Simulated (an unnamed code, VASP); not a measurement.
## SnO2: VASP beside the unnamed code

```xyz
3
Lattice="1.5724 0.9078 4.7834 -1.5724 0.9078 4.7834 0.0000 -1.8157 4.7834" Properties=species:S:1:pos:R:3 pbc="T T T"
Sn    0.0000    0.0000    7.1751
O     0.0000    0.0000    3.5360
O     0.0000    0.0000   10.8143
```

Alike in both runs: task single point; functional PBE; k mesh 12 × 12 × 12; occupations gaussian, width 0.05 eV; no spin polarisation.

```csv
,VASP,unnamed code
version,VASP 6.6.1,unnamed code
potentials or method,"VASP PAW PBE potentials, release 64 (Sn_d, O)","scalar-relativistic, plane waves, PAW"
plane-wave cutoff (eV),520,520
valence electrons in the cell,26,26
```

```tsv
	VASP	unnamed code	unnamed code less VASP
gap on the k mesh at the Fermi level (eV)	2.01	2.03	+0.027
least direct gap on the mesh (eV)	2.02	2.05	+0.026
pressure (GPa)	-0.1	-0.8	-0.61
traceless stress, the component that is largest in VASP (GPa)	-9.93	-9.67	+0.260
rms of the force components (eV/Å)	0.639	0.670	+0.0310
```

Atom by atom the forces differ by 0.031 eV/Å (rms over components).

Run times:

|  | VASP | unnamed code |
| --- | --- | --- |
| wall time | not given | 21 s |
| run on | 1 core | 1 thread |
| processor | Intel Xeon 6975P-C (Granite Rapids) | Arm Neoverse N1 |
| launch command | `mpirun -np 1 vasp_std > vasp.out` | `dft run input.yaml --threads 1 --pin off --max-ram 2048MiB --backend cpu --events-out ev --progress --plain --runs-dir out` |

Each time is that of a single run on a shared host, so it is rough. A run may also have computed things that aren't shown. The unnamed code was a development build.
